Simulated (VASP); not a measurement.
# MoSeS (r.bp): single point with PBEsol

Slab: MoSeS (r.bp), a slab with vacuum.

```xyz
3
Lattice="3.2046 0.0000 0.0000 -1.6023 2.7752 0.0000 0.0000 0.0000 24.5200" Properties=species:S:1:pos:R:3 pbc="T T T"
S     0.0000    0.0000   13.7720
Mo    0.0000    1.8502   15.3044
Se    0.0000    0.0000   17.0067
```

```json
{
 "Program": "VASP 6.6.1",
 "Task": "single point",
 "Functional": "PBEsol",
 "Potentials or basis": "VASP PAW PBE potentials, release 64 (S, Mo_sv, Se)",
 "Cutoff": "400 eV",
 "k mesh": "12 × 12 × 1",
 "Occupations": "gaussian, width 0.04 eV",
 "Spin": "no spin polarisation"
}
```

| Property | Result |
| --- | --- |
| Largest force | 0.143 eV/Å |
| Band gap on the k mesh | 1.71 eV, direct |

Forces on the atoms (eV/Å):
```
S    0.000  0.000  0.143
Mo   0.000  0.000 -0.091
Se   0.000  0.000 -0.052
```

Levels at points of the mesh, in eV from the valence-band top:
```
           k point  band 10  band 11  band 12  band 13  band 14  band 15  band 16  band 17
(0.00, 0.00, 0.00)    -2.00    -1.14    -1.14    -0.11     2.93     2.93     3.30     3.30
(0.50, 0.00, 0.00)    -2.98    -1.95    -0.66    -0.65     2.24     2.63     3.77     4.32
```

It took 68 s on 1 thread of Intel(R) Xeon(R) 6975P-C (Granite Rapids) (shared host), peak memory 0.28 GiB.

Caveat: the PAW data sets were made with another functional, which shifts forces and pressure a little.
